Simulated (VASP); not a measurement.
# ZnHg (P-6m2) in VASP: elastic constants with PBE

Aim: the elastic constants of ZnHg with PBE.

Everything below comes from runs of VASP 6.6.1. Logs are shortened: lines on timing, memory, paths and dates and some standing lists are left out, and cuts for length are marked.

### Step 1. The cell of the first run

It takes space group P-6m2 (No. 187, hexagonal). Conventional cell: a = 3.411 Å, b = 3.411 Å, c = 4.189 Å, α = 90.00°, β = 90.00°, γ = 120.00°. Zn (site symmetry -6m2) has 6 Hg at 2.87 Å and 6 Zn at 3.41 Å within 3.8 Å. Within 3.8 Å of Hg (site symmetry -6m2) lie 6 Zn at 2.87 Å and 6 Hg at 3.41 Å.

### Step 2. Elastic constants, PBE

INCAR

```
PREC = Accurate
ENCUT = 500
EDIFF = 1E-8
ISMEAR = -1
SIGMA = 0.15
LREAL = False
LASPH = True
NELM = 120
ALGO = Normal
ISIF = 3
LWAVE = False
LCHARG = False
GGA = PE
IBRION = 6
NFREE = 2
POTIM = 0.015
NSW = 1
GGA_COMPAT = False
```

KPOINTS

```
regular mesh
0
Gamma
  15 15 10
```

POSCAR

```
ZnHg
1.0
    3.4114848999      0.0000000000      0.0000000000
   -1.7057424500      2.9544325880      0.0000000000
    0.0000000000      0.0000000000      4.1885764786
Zn Hg
1 1
Direct
    0.6666666667      0.3333333333      0.5000000000
    0.3333333333      0.6666666667      0.0000000000
```

Potentials or basis: VASP PAW PBE potentials, release 64 (Zn, Hg).

Launch:

```
$ cat potpaw_PBE.64/Zn/POTCAR potpaw_PBE.64/Hg/POTCAR > POTCAR
$ mpirun -np 1 vasp_std > vasp.out
```

OUTCAR:

```text
PREC = Accurate
   ENCUT = 500
   EDIFF = 1E-8
   ISMEAR = -1
   LREAL = False
   LASPH = True
   NELM = 120
   ISIF = 3
   GGA = PE
   IBRION = 6
   NFREE = 2
   POTIM = 0.015
   NSW = 1

 ion  position               nearest neighbor table
   1  0.667  0.333  0.500-   2 2.87   2 2.87   2 2.87   2 2.87   2 2.87   2 2.87
   2  0.333  0.667  0.000-   1 2.87   1 2.87   1 2.87   1 2.87   1 2.87   1 2.87

  LATTYP: Found a hexagonal cell.
 ALAT       =     3.4114848999
 C/A-ratio  =     1.2277869026

  Lattice vectors:

 A1 = (   3.4114848999,   0.0000000000,   0.0000000000)
 A2 = (  -1.7057424500,   2.9544325880,   0.0000000000)
 A3 = (   0.0000000000,   0.0000000000,   4.1885764786)

Analysis of symmetry for initial positions (statically):
=====================================================================
 Subroutine PRICEL returns:
 Original cell was already a primitive cell.

 Routine SETGRP: Setting up the symmetry group for a
 hexagonal supercell.

 Subroutine GETGRP returns: Found 12 space group operations
 (whereof 12 operations were pure point group operations)
 out of a pool of 24 trial point group operations.

The static configuration has the point symmetry D_3h.

Analysis of symmetry for dynamics (positions and initial velocities):
=====================================================================
 Subroutine PRICEL returns:
 Original cell was already a primitive cell.

 Routine SETGRP: Setting up the symmetry group for a
 hexagonal supercell.

 Subroutine GETGRP returns: Found 12 space group operations
 (whereof 12 operations were pure point group operations)
 out of a pool of 24 trial point group operations.

The dynamic configuration has the point symmetry D_3h.

 Subroutine INISYM returns: Found 12 space group operations
 (whereof 12 operations are pure point group operations),
 and found     1 'primitive' translations

----------------------------------------------------------------------------------------

                                     Primitive cell

  volume of cell :      42.2167

  direct lattice vectors                    reciprocal lattice vectors
     3.411484900  0.000000000  0.000000000     0.293127488  0.169237234  0.000000000
    -1.705742450  2.954432588  0.000000000     0.000000000  0.338474469  0.000000000
     0.000000000  0.000000000  4.188576479     0.000000000  0.000000000  0.238744596

  length of vectors
     3.411484900  3.411484900  4.188576479     0.338474469  0.338474469  0.238744596

  position of ions in fractional coordinates (direct lattice)
     0.666666667  0.333333333  0.500000000
     0.333333333  0.666666667  0.000000000

  ion indices of the primitive-cell ions
   primitive index   ion index
                 1           1
                 2           2

----------------------------------------------------------------------------------------

 KPOINTS: regular mesh

Automatic generation of k-mesh.
 Grid dimensions read from file:
 generate k-points for:   15   15   10

 Generating k-lattice:

  Cartesian coordinates                     Fractional coordinates (reciprocal lattice)
     0.019541833  0.011282482  0.000000000     0.066666667  0.000000000  0.000000000
     0.000000000  0.022564965  0.000000000     0.000000000  0.066666667  0.000000000
     0.000000000  0.000000000  0.023874460     0.000000000  0.000000000  0.100000000

  Length of vectors
     0.022564965  0.022564965  0.023874460

  Shift w.r.t. Gamma in fractional coordinates (k-lattice)
     0.000000000  0.000000000  0.000000000

 Subroutine IBZKPT returns following result:
 ===========================================

 Found    162 irreducible k-points:

 Following reciprocal coordinates:
            Coordinates               Weight
  0.000000  0.000000  0.000000      1.000000
[... 48 lines left out ...]
   ISIF   =      3    stress and relaxation
   ISYM   =      2    0-nonsym 1-usesym 2-fastsym
   POTIM  = 0.0150    time-step for ionic-motion
   TEBEG  =    0.0;   TEEND  =   0.0 temperature during run
   PSTRESS=    0.0 pullay stress
   NELECT =      24.0000    total number of electrons
   NUPDOWN=      -1.0000    fix difference up-down
   EMIN   =  10.00;   EMAX   =-10.00  energy-range for DOS
   EFERMI =   0.00;   METHOD = LEGACY
   ISMEAR =    -1;   SIGMA  =   0.15  broadening in eV -4-tet -1-fermi 0-gaus
   EFERMI_NEDOS =   21; number of points for ismear=-14 and -15
   IALGO  =     38    algorithm
   IMIX   =      4    mixing-type and parameters
     AMIX     =   0.40;   BMIX     =  1.00
     AMIX_MAG =   1.60;   BMIX_MAG =  1.00
  volume/ion in A,a.u.               =      21.11       142.45
  Fermi-wavevector in a.u.,A,eV,Ry     =   1.356180  2.562808 25.024154  1.839223
  Thomas-Fermi vector in A             =   2.483205
   LORBIT       =      0    0 simple, 1 ext, 2 COOP (PROOUT), +10 PAW based schemes
   GGA     = PE    functional components
   LHFCALC =     F    Hartree Fock is set to
   AEXX    =    0.0000 exact exchange contribution
   IVDW    =     0    specifies the selected vdW correction
   LEPSILON=     F    determine dielectric tensor
   LRPA    =     F    only Hartree local field effects (RPA)
 finite differences with symmetry
 non-spin polarized calculation
  energy-cutoff  :      500.00
  volume of cell :       42.22
 maximum number of plane-waves:      1095
 NGX is ok and might be reduce to    28

--------------------------------------- Ionic step        1  -------------------------------------------

 number of electron      23.9999993 magnetization

 Free energy of the ion-electron system (eV)
  ---------------------------------------------------
  ext. energy  EPLUGINS =         0.00000000
  ---------------------------------------------------
  free energy    TOTEN  =        -1.05145876 eV

  energy without entropy =       -1.00294223  energy(sigma->0) =       -1.02720050

------------------------ aborting loop because EDIFF is reached ----------------------------------------

  FORCE on cell =-STRESS in cart. coord.  units (eV):
  Direction    XX          YY          ZZ          XY          YZ          ZX
  --------------------------------------------------------------------------------------
  -------------------------------------------------------------------------------------
  Total        0.0564016      0.0564016      0.0772636     -0.0000000      0.0000000      0.0000000
  in kB        2.1405139      2.1405139      2.9322552     -0.0000000      0.0000000      0.0000000
  external PRESSURE =       2.4044276 kB  Pullay stress =       0.0000000 kB
[... 89 lines left out ...]
  FREE ENERGIE OF THE ION-ELECTRON SYSTEM (eV)
  ---------------------------------------------------
  free  energy   TOTEN  =        -1.0494845563 eV

  energy  without entropy=       -1.0011330390  energy(sigma->0) =       -1.02530880

[... ionic steps 4 to 18 ...]

--------------------------------------- Ionic step       19  -------------------------------------------

 number of electron      23.9999993 magnetization

------------------------ aborting loop because EDIFF is reached ----------------------------------------
[... 67 lines left out ...]
--------------------------------------- Ionic step       21  -------------------------------------------

 number of electron      23.9999994 magnetization

 Free energy of the ion-electron system (eV)
  ---------------------------------------------------
  ext. energy  EPLUGINS =         0.00000000
  ---------------------------------------------------
  free energy    TOTEN  =        -1.05107225 eV

  energy without entropy =       -1.00255706  energy(sigma->0) =       -1.02681465

 E-fermi :   2.4591     XC(G=0): -10.6937

 val. band max:        2.4553189466   @ k =  -0.2667   0.6000   0.4000
 cond. band min:       2.4919968094   @ k =   0.2667   0.1333   0.0000
 fundamental gap:      0.0366778628
 Fermi energy:         2.4591045644

 k-point     1 :       0.0000    0.0000    0.0000
  band No.  band energies     occupation
      1      -6.7381      2.00000
      2      -5.5478      2.00000
      3      -4.9388      2.00000
      4      -4.9388      2.00000
      5      -4.8036      2.00000
      6      -4.8036      2.00000
[... 433 lines left out ...]
      3      -5.2949      2.00000
      4      -4.9801      2.00000
      5      -4.7760      2.00000
      6      -4.6030      2.00000
[... 8 lines left out ...]
     15       8.7065      0.00000
     16       9.2161      0.00000

 [... further k-points ...]

------------------------ aborting loop because EDIFF is reached ----------------------------------------

  FORCE on cell =-STRESS in cart. coord.  units (eV):
  Direction    XX          YY          ZZ          XY          YZ          ZX
  --------------------------------------------------------------------------------------
  -------------------------------------------------------------------------------------
  Total        0.0582598      0.0582598      0.0787656     -0.0000000      0.0000000     -0.0000000
  in kB        2.2110341      2.2110341      2.9892581     -0.0000000      0.0000000     -0.0000000
  external PRESSURE =       2.4704421 kB  Pullay stress =       0.0000000 kB
[... 17 lines left out ...]
  FREE ENERGIE OF THE ION-ELECTRON SYSTEM (eV)
  ---------------------------------------------------
  free  energy   TOTEN  =        -1.0510722469 eV

  energy  without entropy=       -1.0025570583  energy(sigma->0) =       -1.02681465

 INTERNAL STRAIN TENSORS FROM STRAINED CELLS
 ============================================

 INTERNAL STRAIN TENSOR FOR ION    1 for displacements in x,y,z  (eV/Angst):
          X           Y           Z          XY          YZ          ZX
  --------------------------------------------------------------------------------
  x    -0.00000     0.00000     0.00000     0.89372     0.00000    -0.00000
  y     0.89035    -0.87791    -0.00000     0.00001    -0.00001     0.00001
  z     0.00000     0.00000     0.00000     0.00000     0.00025     0.00000

 INTERNAL STRAIN TENSORS FROM DISPLACED ATOMS
 ============================================

 INTERNAL STRAIN TENSOR FOR ION    1 for displacements in x,y,z  (eV/Angst):
          X           Y           Z          XY          YZ          ZX
  --------------------------------------------------------------------------------
  x    -0.00000     0.00000    -0.00000     0.89977     0.00000     0.00000
  y     0.89977    -0.89977     0.00000     0.00000     0.00000     0.00000
  z     0.00000     0.00000     0.00000     0.00000     0.00000     0.00000

 INTERNAL STRAIN TENSOR FOR ION    2 for displacements in x,y,z  (eV/Angst):
          X           Y           Z          XY          YZ          ZX
  --------------------------------------------------------------------------------
  x     0.00000    -0.00000     0.00000    -0.87863     0.00000     0.00000
  y    -0.87863     0.87863     0.00000    -0.00000     0.00000     0.00000
  z     0.00000     0.00000     0.00000     0.00000     0.00000     0.00000

 Eigenvectors and eigenvalues of the dynamical matrix
 ----------------------------------------------------

   1 f  =    4.120655 THz    25.890842 2PiTHz  137.450272 cm-1    17.041654 meV
             X         Y         Z           dx          dy          dz
      1.705742  0.984811  2.094288    -0.000000   -0.000000   -0.867864
     -0.000000  1.969622  0.000000     0.000000    0.000000    0.496801
[... 21 lines left out ...]
   6 f/i=    0.009455 THz     0.059405 2PiTHz    0.315373 cm-1     0.039101 meV
             X         Y         Z           dx          dy          dz
      1.705742  0.984811  2.094288    -0.204326    0.456350   -0.000000
     -0.000000  1.969622  0.000000    -0.353899    0.790412    0.000000

--------------------------------------------------------------------------------------------------------

 ELASTIC MODULI CONTR FROM IONIC RELAXATION (kBar)
 Direction    XX          YY          ZZ          XY          YZ          ZX
 --------------------------------------------------------------------------------
 XX         -38.3576     38.3576     -0.0000      0.0000      0.0000      0.0000
 YY          38.3576    -38.3576      0.0000      0.0000      0.0000      0.0000
 ZZ          -0.0000      0.0000     -0.0000      0.0000      0.0000      0.0000
 XY           0.0000      0.0000      0.0000    -38.3576      0.0000      0.0000
 YZ           0.0000      0.0000      0.0000      0.0000      0.0000      0.0000
 ZX           0.0000      0.0000      0.0000      0.0000      0.0000      0.0000
 --------------------------------------------------------------------------------

 TOTAL ELASTIC MODULI (kBar)
 Direction    XX          YY          ZZ          XY          YZ          ZX
 --------------------------------------------------------------------------------
 XX         327.4169    310.5566    373.8227     -0.0000      0.0000      0.0000
 YY         310.5566    327.4169    373.8227     -0.0000     -0.0000      0.0000
 ZZ         373.8227    373.8227    685.0343     -0.0000     -0.0000      0.0000
 XY          -0.0000     -0.0000     -0.0000      8.4302      0.0000     -0.0000
 YZ           0.0000      0.0000     -0.0000      0.0000     -4.9542      0.0000
 ZX           0.0000      0.0000      0.0000     -0.0000      0.0000     -4.9542
 --------------------------------------------------------------------------------
```

It took 72 min on 1 thread of Oxide Virtual Turin-like, shared host; peak memory 0.78 GiB.

What came out:

| Quantity | Value |
| --- | --- |
| Voigt bulk modulus | 38 GPa |
| Highest phonon frequency at Γ | 137 cm⁻¹ |

Phonon frequencies in cm⁻¹ (negative: imaginary):
| q point | frequencies |
| --- | --- |
| (0.000, 0.000, 0.000) | 0 0 0 65 65 137 |

Elastic tensor in Voigt notation (GPa, in the Cartesian axes of the cell as first typed):
```
33 31 37  0  0  0
31 33 37  0  0  0
37 37 69  0  0  0
 0  0  0  0  0  0
 0  0  0  0  0  0
 0  0  0  0  0  1
```

Clamped-ion elastic tensor (GPa):
```
37 27 37  0  0  0
27 37 37  0  0  0
37 37 69  0  0  0
 0  0  0  0  0  0
 0  0  0  0  0  0
 0  0  0  0  0  5
```

Caveat: the elastic tensor has a negative eigenvalue, so either the cell is unstable as it stands or the mesh is too thin; spin-orbit coupling is left out, which moves the levels of the heavy elements.
